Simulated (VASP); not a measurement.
Wanted: the native input for a VASP 6.6.1 run.

```yaml
Task: single point
Functional: PBEsol
Potentials_or_basis: VASP PAW PBE potentials, release 64 (O, Co, Pd)
Cutoff: 520 eV
k_mesh: 12 × 12 × 1
Occupations: gaussian, width 0.1 eV
Spin: no spin polarisation
Dipole_correction: yes
Further_INCAR_settings: ALGO = Normal; EDIFF = 1e-06; NBANDS = 35
```

The structure of Co2PdO4 lies in POSCAR:

```
Co2PdO4
1.0
    2.8149341055      0.0000000000      0.0000000000
   -1.4074670527      2.4378044453      0.0000000000
    0.0000000000      0.0000000000     24.7806301527
O Co Pd
4 2 1
Direct
    0.0000000000      0.0000000000      0.3430098407
    0.6666666667      0.3333333333      0.4199436431
    0.6666666667      0.3333333333      0.5799502231
    0.3333333333      0.6666666667      0.6548808179
    0.3333333333      0.6666666667      0.3814767419
    0.0000000000      0.0000000000      0.6194262589
    0.6666666667      0.3333333333      0.4999112170
```

These files were run (other wordings do the same):

INCAR

```
SYSTEM = Co2PdO4
PREC = Accurate
ENCUT = 520
EDIFF = 1E-6
ISMEAR = 0
SIGMA = 0.1
LREAL = .FALSE.
LASPH = .TRUE.
NELM = 100
ALGO = Normal
ISIF = 2
LWAVE = .FALSE.
LCHARG = .TRUE.
LDIPOL = .TRUE.
IDIPOL = 3
DIPOL = 0.5 0.5 0.500
GGA = PS
LELF = .TRUE.
LVHAR = .TRUE.
LVACPOTAV = .TRUE.
NBANDS = 35
```

KPOINTS

```
regular mesh
0
G
  12 12 1
  0 0 0
```

Potentials or basis: VASP PAW PBE potentials, release 64 (O, Co, Pd).

Launch:

```bash
$ cat potpaw_PBE.64/O/POTCAR potpaw_PBE.64/Co/POTCAR potpaw_PBE.64/Pd/POTCAR > POTCAR
$ mpirun -np 1 vasp_std > vasp.out
```

Results of the run:

| Property | Result |
| --- | --- |
| Largest force | 1.277 eV/Å |
| Band gap on the k mesh | zero (bands 26 and 27 overlap by 0.21 eV) |

Caveat: the PAW data sets were made with another functional, which shifts forces and pressure a little; the run has no spin polarisation; semilocal functionals often make such compounds metallic where correlation or magnetic order opens a gap, which also shifts bond lengths.

It took 9.4 min on 1 thread of Intel Xeon 8259CL (shared host), peak memory 0.39 GiB.
